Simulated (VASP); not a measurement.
Input of a VASP 6.6.1 run:

INCAR

```
SYSTEM = Zr2Si
PREC     = Accurate       ! precision mode
ENCUT    = 520            ! plane-wave cutoff, eV
EDIFF    = 1E-7           ! SCF threshold, eV
ISMEAR   = 0              ! smearing method
SIGMA    = 0.1            ! smearing width, eV
LREAL    = .False.        ! projectors in reciprocal space
LASPH    = .True.         ! aspherical terms in the spheres
NELM     = 150            ! most SCF steps
ALGO     = Normal         ! electronic algorithm
ISIF     = 2              ! what is computed and relaxed
LWAVE    = .False.        ! write WAVECAR
LCHARG   = .False.        ! write CHGCAR
ISPIN    = 2              ! spin polarisation
MAGMOM   = 1.01 1.27 0    ! initial moments
LORBIT   = 11             ! projections on sites
LMAXMIX  = 4              ! l up to which the mixer works
GGA      = PE             ! functional
NBANDS   = 25             ! bands
```

The input KPOINTS:

```
Automatic mesh
0
Gamma
  12 12 12
  0 0 0
```

The input POSCAR:

```
Zr2Si
1.0
    0.0000000000      3.3120570146      3.3120570146
    3.3120570146      0.0000000000      3.3120570146
    3.3120570146      3.3120570146      0.0000000000
Zr Si
2 1
Direct
    0.0000000000      0.0000000000      0.0000000000
    0.2500000000      0.2500000000      0.2500000000
    0.7500000000      0.7500000000      0.7500000000
```

Potentials or basis: VASP PAW PBE potentials, release 64 (Zr_sv, Si).

Command:

```sh
$ cat potpaw_PBE.64/Zr_sv/POTCAR potpaw_PBE.64/Si/POTCAR > POTCAR
$ mpirun -np 1 vasp_std > vasp.out
```

Estimate the pressure.

0.0 GPa.

Estimate the net moment.

3.27 μB per cell.

Run time: the PBE single point behind this (3 atoms in its input) took 7.2 min (wall time) on one MPI rank of Intel Xeon 8259CL. The host was shared with other jobs.
